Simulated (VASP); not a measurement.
Here is a VASP 6.6.1 calculation.

File INCAR:

```
PREC = Accurate
ENCUT = 520
EDIFF = 1E-6
ISMEAR = 0
SIGMA = 0.1
LREAL = False
LASPH = True
NELM = 100
ALGO = Fast
ISIF = 2
LWAVE = False
LCHARG = True
GGA = PS
LELF = True
LVHAR = True
NBANDS = 74
```

KPOINTS

```
Automatic mesh
0
Gamma
  12 12 4
```

POSCAR

```
Ni7Ge4
1.0
    3.7814739570      0.0000000000      0.0000000000
   -1.8907369785      3.2748525105      0.0000000000
    0.0000000000      0.0000000000      9.3880146709
Ni Ge
7 4
Direct
    0.0000000000      0.0000000000      0.3734871674
    0.0000000000      0.0000000000      0.8789797524
    0.0000000000      0.0000000000      0.1210202476
    0.0000000000      0.0000000000      0.6265128326
    0.6666666667      0.3333333333      0.5000000000
    0.3333333333      0.6666666667      0.2487437739
    0.3333333333      0.6666666667      0.7512562261
    0.6666666667      0.3333333333      0.2331843503
    0.6666666667      0.3333333333      0.7668156497
    0.3333333333      0.6666666667      0.0000000000
    0.3333333333      0.6666666667      0.5000000000
```

Potentials or basis: VASP PAW PBE potentials, release 64 (Ni, Ge_d).

Launch:

```sh
$ cat potpaw_PBE.64/Ni/POTCAR potpaw_PBE.64/Ge_d/POTCAR > POTCAR
$ mpirun -np 1 vasp_std > vasp.out
```

**Question.** Predict the largest force.

**Answer.** 0.016 eV/Å.

**Question.** Estimate the band gap on the k mesh.

**Answer.** Zero (bands 63 and 64 overlap by 3.22 eV).

**Question.** Predict the pressure.

**Answer.** 32.2 GPa.

Forces in eV/Å, atoms in the order of the input:
```
Ni   0.000  0.000 -0.001
Ni   0.000  0.000  0.016
Ni   0.000  0.000 -0.016
Ni   0.000  0.000  0.001
Ni   0.000  0.000  0.000
Ni   0.000  0.000  0.003
Ni   0.000  0.000 -0.003
Ge   0.000  0.000 -0.004
Ge   0.000  0.000  0.004
Ge   0.000  0.000  0.000
Ge   0.000  0.000  0.000
```

Caveat: the cell stands under pressure; the PAW data sets were made with another functional, which shifts forces and pressure a little. Spin polarisation is off, so any magnetic state and its effect on volume and gap are missing.

The PBEsol single point behind this (11 atoms in its input) took 23 min of wall time on one MPI rank of virtual AMD Turin. The host was shared with other jobs.
